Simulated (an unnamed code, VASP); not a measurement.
# One calculation of Al, two programs

```
CELL_PARAMETERS angstrom
-1.98839 1.63786 1.63786
1.63786 -1.98839 1.63786
1.63786 1.63786 -1.98839
ATOMIC_POSITIONS crystal
Al 0.00000 0.00000 0.00000
```

Alike in both runs: task single point; functional PBE; k mesh 28 × 28 × 28; occupations gaussian, width 0.15 eV; no spin polarisation.

```csv
,VASP,unnamed code
version,VASP 6.6.1,unnamed code
potentials or method,"VASP PAW PBE potentials, release 64 (Al)","scalar-relativistic, plane waves, PAW"
plane-wave cutoff (eV),520,420
valence electrons in the cell,3,3
```

|  | VASP | unnamed code | unnamed code less VASP |
| --- | --- | --- | --- |
| gap on the k mesh at the Fermi level (eV) | none | none | - |
| pressure (GPa) | 18.5 | 18.5 | -0.01 |
| traceless stress, the component that is largest in VASP (GPa) | 23.18 | 23.18 | -0.005 |

A gap of «none» marks a metal or a gap that the smearing closes. The functional is the same, so the differences come from potentials, cutoffs and numerics.

Time and hardware:

|  | VASP | unnamed code |
| --- | --- | --- |
| wall time | not given | 15 s |
| run on | 1 core | 1 thread |
| processor | Intel Xeon 6975P-C (Granite Rapids) | Intel Xeon Platinum 8259CL (Skylake/Cascade Lake) |
| launch command | `mpirun -np 1 vasp_std > vasp.out` | `dft run input.yaml --threads 1 --pin off --max-ram 2560MiB --backend cpu --events-out ev --progress --plain --runs-dir out` |

Each run was timed once on a host shared with other jobs, which can slow it. A run may also have computed things that aren't shown. The unnamed code was a development build.
